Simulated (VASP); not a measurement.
# RbIBr3 (P1) in VASP: single point with PBE

Aim: the single point of RbIBr3 with PBE.

Everything below comes from runs of VASP 6.6.1. Logs are shortened: lines on timing, memory, paths and dates and some standing lists are left out, and cuts for length are marked.

## (1) The cell of the first run

The typed cell holds 10 atoms: a = 7.542 Å, b = 7.607 Å, c = 8.834 Å, α = 115.19°, β = 64.73°, γ = 119.72°.

## (2) Single point, PBE

Contents of INCAR:

```
PREC = Accurate
ENCUT = 400
EDIFF = 1E-6
ISMEAR = 0
SIGMA = 0.1
LREAL = False
LASPH = True
NELM = 120
ALGO = Normal
ISIF = 2
LWAVE = False
LCHARG = False
GGA = PE
NBANDS = 48
GGA_COMPAT = False
```

Contents of KPOINTS:

```
Automatic mesh
0
Gamma
  3 3 2
```

Contents of POSCAR:

```
RbIBr3
1.0
    0.0000000000      7.5416220000      0.0000000000
    3.2980720000     -3.7708110000      5.7241460000
    5.5731990000      3.7708110000     -5.7241460000
Br I Rb
6 2 2
Direct
    0.2836418050      0.2046388533      0.6342447718
    0.7004894791      0.7862728045      0.3659075657
    0.2912841702      0.2432469923      0.1579918294
    0.1919380015      0.7376490841      0.8315888613
    0.7224956072      0.7515825747      0.8365110513
    0.8058293337      0.2579238614      0.1636621148
   -0.0000415388      0.0027318482      0.0058320487
    0.5000271306      0.4973194531      0.5045315333
    0.7695063322      0.2883238985      0.7446326649
    0.2368152476      0.7300074380      0.2539053260
```

Potentials or basis: VASP PAW PBE potentials, release 64 (Br, I, Rb_sv).

Run with:

```sh
$ cat potpaw_PBE.64/Br/POTCAR potpaw_PBE.64/I/POTCAR potpaw_PBE.64/Rb_sv/POTCAR > POTCAR
$ mpirun -np 1 vasp_std > vasp.out
```

OUTCAR:

```text
PREC = Accurate
   ENCUT = 400
   EDIFF = 1E-6
   ISMEAR = 0
   LREAL = False
   LASPH = True
   NELM = 120
   ISIF = 2
   GGA = PE

 ion  position               nearest neighbor table
   1  0.284  0.205  0.634-   8 2.43  10 3.72   9 3.87   9 3.88
   2  0.700  0.786  0.366-   8 2.46  10 3.81   9 3.83  10 3.93
   3  0.291  0.243  0.158-   7 2.53  10 3.62   9 3.88  10 4.13
   4  0.192  0.738  0.832-   7 2.62   9 3.39  10 3.91
   5  0.722  0.752  0.837-   7 2.56   9 3.43  10 3.93
   6  0.806  0.258  0.164-   7 2.57  10 3.51   9 3.94  10 4.23
   7  1.000  0.003  0.006-   3 2.53   5 2.56   6 2.57   4 2.62   9 4.61  10 4.67
   8  0.500  0.497  0.505-   1 2.43   2 2.46   9 4.57   9 4.65
   9  0.770  0.288  0.745-   4 3.39   5 3.43   2 3.83   1 3.87   3 3.88   1 3.88   6 3.94   8 4.57
                             7 4.61   8 4.65  10 5.49  10 5.72  10 5.73
  10  0.237  0.730  0.254-   6 3.51   3 3.62   1 3.72   2 3.81   4 3.91   5 3.93   2 3.93   3 4.13
                             6 4.23   7 4.67   9 5.49   9 5.72   9 5.73

  LATTYP: Found a base centered monoclinic cell.
 ALAT       =    13.2125888979
 B/A-ratio  =     0.5707906345
 C/A-ratio  =     0.6714256433
 COS(beta)  =    -0.4992317593

  Lattice vectors:

 A1 = (  -3.2980720000,  -3.7708110000,  -5.7241460000)
 A2 = (  -3.2980720000,   3.7708110000,  -5.7241460000)
 A3 = (   8.8712710000,   0.0000000000,   0.0000000000)

Analysis of symmetry for initial positions (statically):
=====================================================================
 Subroutine PRICEL returns:
 Original cell was already a primitive cell.

 Routine SETGRP: Setting up the symmetry group for a
 base centered monoclinic supercell.

 Subroutine GETGRP returns: Found  1 space group operations
 (whereof  1 operations were pure point group operations)
 out of a pool of  4 trial point group operations.

The static configuration has the point symmetry C_1 .

Analysis of symmetry for dynamics (positions and initial velocities):
=====================================================================
 Subroutine PRICEL returns:
 Original cell was already a primitive cell.

 Routine SETGRP: Setting up the symmetry group for a
 base centered monoclinic supercell.

 Subroutine GETGRP returns: Found  1 space group operations
 (whereof  1 operations were pure point group operations)
 out of a pool of  4 trial point group operations.

The dynamic configuration has the point symmetry C_1 .

 Subroutine INISYM returns: Found  1 space group operations
 (whereof  1 operations are pure point group operations),
 and found     1 'primitive' translations

----------------------------------------------------------------------------------------

                                     Primitive cell

  volume of cell :     382.9670

  direct lattice vectors                    reciprocal lattice vectors
     0.000000000  7.541622000  0.000000000     0.000000000  0.132597470  0.087349274
     3.298072000 -3.770811000  5.724146000     0.112723419  0.000000000  0.109750878
     5.573199000  3.770811000 -5.724146000     0.112723419  0.000000000 -0.064947671

  length of vectors
     7.541622000  7.606716897  8.834331334     0.158782823  0.157327125  0.130095231

  position of ions in fractional coordinates (direct lattice)
     0.283641805  0.204638853  0.634244772
     0.700489479  0.786272805  0.365907566
     0.291284170  0.243246992  0.157991829
     0.191938001  0.737649084  0.831588861
     0.722495607  0.751582575  0.836511051
     0.805829334  0.257923861  0.163662115
     0.999958461  0.002731848  0.005832049
     0.500027131  0.497319453  0.504531533
     0.769506332  0.288323899  0.744632665
     0.236815248  0.730007438  0.253905326

  ion indices of the primitive-cell ions
   primitive index   ion index
                 1           1
                 2           2
[... 38 lines left out ...]
|                                                                             |
|     Your reciprocal lattice and k-lattice belong to different lattice       |
|     classes:                                                                |
|                                                                             |
|        The reciprocal lattice is base-centered monoclinic,                  |
|        whereas your k-lattice is triclinic.                                 |
|                                                                             |
|     Results are often still useful ...                                      |
|                                                                             |
 -----------------------------------------------------------------------------

 WARNING: IBZKPT: internal override: KBLOWUP is changed to .FALSE.
      ... skipping the blow-up phase ...

 Subroutine IBZKPT returns following result:
 ===========================================

 Found     10 irreducible k-points:

 Following reciprocal coordinates:
            Coordinates               Weight
  0.000000  0.000000  0.000000      1.000000
  0.333333  0.000000 -0.000000      2.000000
  0.000000  0.333333 -0.000000      2.000000
  0.333333  0.333333 -0.000000      2.000000
 -0.333333  0.333333 -0.000000      2.000000
  0.000000  0.000000  0.500000      1.000000
  0.333333  0.000000  0.500000      2.000000
  0.000000  0.333333  0.500000      2.000000
  0.333333  0.333333  0.500000      2.000000
 -0.333333  0.333333  0.500000      2.000000
   k-points           NKPTS =     10   k-points in BZ     NKDIM =     10   number of bands    NBANDS=     48
   number of dos      NEDOS =    301   number of ions     NIONS =     10
   total plane-waves  NPLWV = 150000
   dimension x,y,z NGX =    50 NGY =   50 NGZ =   60
   dimension x,y,z NGXF=   100 NGYF=  100 NGZF=  120
   ions per type =               6   2   2
   NGX,Y,Z   is equivalent  to a cutoff of  11.02, 10.93, 11.29 a.u.
   NGXF,Y,Z  is equivalent  to a cutoff of  22.04, 21.86, 22.58 a.u.
 SYSTEM =  unknown system
   PREC   = accura    normal or accurate (medium, high low for compatibility)
   ISTART =      0    job   : 0-new  1-cont  2-samecut
   ICHARG =      2    charge: 1-file 2-atom 10-const
   ISPIN  =      1    spin polarized calculation?
   LNONCOLLINEAR =      F non collinear calculations
   LSORBIT =      F    spin-orbit coupling
   LASPH  =      T    aspherical Exc in radial PAW
   ENCUT  =  400.0 eV  29.40 Ry    5.42 a.u.  12.30 12.40 14.41*2*pi/ulx,y,z
   NELM   =    120;   NELMIN=  2; NELMDL= -5     # of ELM steps
   EDIFF  = 0.1E-05   stopping-criterion for ELM
   LREAL  =      F    real-space projection
   EDIFFG = 0.1E-04   stopping-criterion for IOM
   NSW    =      0    number of steps for IOM
   IBRION =     -1    ionic relax: 0-MD 1-quasi-New 2-CG
   NFREE  =      0    steps in history (QN), initial steepest desc. (CG)
   ISIF   =      2    stress and relaxation
   ISYM   =      2    0-nonsym 1-usesym 2-fastsym
   POTIM  = 0.5000    time-step for ionic-motion
   TEBEG  =    0.0;   TEEND  =   0.0 temperature during run
   PSTRESS=    0.0 pullay stress
   NELECT =      74.0000    total number of electrons
   NUPDOWN=      -1.0000    fix difference up-down
   EMIN   =  10.00;   EMAX   =-10.00  energy-range for DOS
   EFERMI =   0.00;   METHOD = LEGACY
   ISMEAR =     0;   SIGMA  =   0.10  broadening in eV -4-tet -1-fermi 0-gaus
   EFERMI_NEDOS =   21; number of points for ismear=-14 and -15
   IALGO  =     38    algorithm
   IMIX   =      4    mixing-type and parameters
     AMIX     =   0.40;   BMIX     =  1.00
     AMIX_MAG =   1.60;   BMIX_MAG =  1.00
  volume/ion in A,a.u.               =      38.30       258.44
  Fermi-wavevector in a.u.,A,eV,Ry     =   0.946451  1.788534 12.187693  0.895770
  Thomas-Fermi vector in A             =   2.074450
   LORBIT       =      0    0 simple, 1 ext, 2 COOP (PROOUT), +10 PAW based schemes
   GGA     = PE    functional components
   LHFCALC =     F    Hartree Fock is set to
   AEXX    =    0.0000 exact exchange contribution
   IVDW    =     0    specifies the selected vdW correction
   LEPSILON=     F    determine dielectric tensor
   LRPA    =     F    only Hartree local field effects (RPA)
 non-spin polarized calculation
 Gauss-broadening in eV      SIGMA  =   0.10
  energy-cutoff  :      400.00
  volume of cell :      382.97
 maximum number of plane-waves:      6973
 NGX is ok and might be reduce to    50

 number of electron      74.0000001 magnetization

 Free energy of the ion-electron system (eV)
  ---------------------------------------------------
  ext. energy  EPLUGINS =         0.00000000
  ---------------------------------------------------
  free energy    TOTEN  =       -20.83819344 eV

  energy without entropy =      -20.83819344  energy(sigma->0) =      -20.83819344

 E-fermi :   1.6503     XC(G=0):  -7.4812

 val. band max:        1.1203432694   @ k =   0.0000   0.0000   0.5000
 cond. band min:       2.5925733841   @ k =   0.0000   0.0000   0.5000
 fundamental gap:      1.4722301147
 Fermi energy:         1.6502996876

 k-point     1 :       0.0000    0.0000    0.0000
  band No.  band energies     occupation
      1     -25.5668      2.00000
      2     -25.4993      2.00000
      3     -15.2174      2.00000
      4     -14.3611      2.00000
      5     -13.8321      2.00000
      6     -13.7272      2.00000
[... 499 lines left out ...]
     47       6.9428      0.00000
     48       7.1932      0.00000

------------------------ aborting loop because EDIFF is reached ----------------------------------------

  FORCE on cell =-STRESS in cart. coord.  units (eV):
  Direction    XX          YY          ZZ          XY          YZ          ZX
  --------------------------------------------------------------------------------------
  -------------------------------------------------------------------------------------
  Total       10.8324851     10.1538754     19.2178649      1.1443823      0.2120160      3.4214555
  in kB       45.3186927     42.4796669     80.3996962      4.7876281      0.8869885     14.3139721
  external PRESSURE =      56.0660186 kB  Pullay stress =       0.0000000 kB

 VOLUME and BASIS-vectors are now :
 -----------------------------------------------------------------------------
  energy-cutoff  :      400.00
  volume of cell :      382.97
      direct lattice vectors                 reciprocal lattice vectors
     0.000000000  7.541622000  0.000000000     0.000000000  0.132597470  0.087349274
     3.298072000 -3.770811000  5.724146000     0.112723419  0.000000000  0.109750878
     5.573199000  3.770811000 -5.724146000     0.112723419  0.000000000 -0.064947671

 POSITION                                       TOTAL-FORCE (eV/Angst)
 -----------------------------------------------------------------------------------
      4.20969      3.75908     -2.45913        -0.509909      0.038253     -3.512305
      4.63246      3.69771      2.40623         0.474824     -0.046116      3.164973
      1.68277      1.87527      0.48801         1.106157      1.212570      0.357776
      7.06743      1.80175     -0.53772        -0.435229      0.694291     -0.154090
      7.14082      5.76904     -0.48614        -0.851431     -1.153329     -0.279774
      1.76277      5.72182      0.53957         0.793536     -0.861197      0.244225
      0.04151      7.55300     -0.01775        -0.501757      0.109991     -0.071734
      4.45205      3.79821     -0.04128         0.029663     -0.000958      0.347171
      5.10090      7.52398     -2.61198        -0.171640     -0.013480     -0.269292
      3.82268     -0.00932      2.72528         0.065786      0.019974      0.173051
 -----------------------------------------------------------------------------------
    total drift:                                0.000218      0.000434      0.000076

  FREE ENERGIE OF THE ION-ELECTRON SYSTEM (eV)
  ---------------------------------------------------
  free  energy   TOTEN  =       -20.8381934356 eV

  energy  without entropy=      -20.8381934356  energy(sigma->0) =      -20.83819344
```

It took 2.5 min on 1 thread of Intel Xeon 8481C, shared host; peak memory 0.43 GiB.

Results:

* Free energy: -20.8382 eV
* Pressure: 5.6 GPa
* Largest force: 3.549 eV/Å
* Band gap on the k mesh: 1.47 eV

Forces in eV/Å, atoms in the order of the input:
```
Br  -0.510  0.038 -3.512
Br   0.475 -0.046  3.165
Br   1.106  1.213  0.358
Br  -0.435  0.694 -0.154
Br  -0.851 -1.153 -0.280
Br   0.794 -0.861  0.244
I   -0.502  0.110 -0.072
I    0.030 -0.001  0.347
Rb  -0.172 -0.013 -0.269
Rb   0.066  0.020  0.173
```

Caveat: the cell stands under pressure; spin-orbit coupling is left out, which moves the levels of the heavy elements; forces of over 1 eV/Å act on the atoms, so gaps and moduli don't describe the material at rest. A k mesh can miss the band edges.
